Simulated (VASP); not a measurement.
SnO2:

```
Sn O
1.0
     4.97738    0.00000    0.00000
     0.00000    4.41233    0.00000
     0.00000    0.00000    2.98063
Sn O
2 4
Direct
  0.50000 0.50000 0.50000
  0.00000 0.00000 0.00000
  0.30598 0.30618 0.00000
  0.80598 0.19382 0.50000
  0.19402 0.80618 0.50000
  0.69402 0.69382 0.00000
```

- Program: VASP 6.6.1
- Task: relaxation of the atoms
- Functional: LDA
- Potentials or basis: VASP PAW LDA potentials, release 64 (Sn_d, O)
- Cutoff: 520 eV
- k mesh: 6 × 6 × 10
- Occupations: gaussian, width 0.05 eV
- Spin: no spin polarisation

At the start: pressure 26.4 GPa; volume 10.91 Å³/atom.

Q: Where does the relaxation end?

A: Over 18 steps the energy falls by 27.7 meV/atom at a fixed cell; space group Pnnm (No. 58, to 0.1 Å) before and after.

The path:
```
step  energy change (eV)  largest force (eV/Å)  pressure (GPa)
   1              0.0000                0.8187           26.40
   2             -0.0401                0.3602           23.85
   3             -0.0467                0.1435           24.42
   4             -0.0505                0.1462           24.40
   5             -0.0622                0.1544           24.28
   6             -0.0872                0.1665           23.87
   7             -0.1356                0.1697           22.33
   8             -0.1331                0.3932           17.07
   9             -0.1591                0.1809           20.60
  10             -0.1623                0.2196           19.47
  11             -0.1641                0.0775           19.51
  12             -0.1653                0.0526           19.48
  13             -0.1657                0.0295           19.65
  14             -0.1660                0.0118           19.92
  15             -0.1660                0.0129           19.94
  16             -0.1660                0.0155           19.97
  17             -0.1660                0.0141           19.94
  18             -0.1660                0.0038           19.96
```

Final structure:
```
Sn O
1.0
     4.97738    0.00000    0.00000
     0.00000    4.41233    0.00000
     0.00000    0.00000    2.98063
Sn O
2 4
Direct
  0.50000 0.50000 0.50000
  0.00000 0.00000 0.00000
  0.33543 0.26184 0.00000
  0.83543 0.23816 0.50000
  0.16457 0.76184 0.50000
  0.66457 0.73816 0.00000
```

Timing: the LDA relaxation behind this (6 atoms in its input) took 7.8 min (wall time) on 2 MPI ranks of AMD EPYC 9R45 (Zen 5). The command was `mpirun -np 2 vasp_std > vasp.out`. The host was shared, so the time is rough.
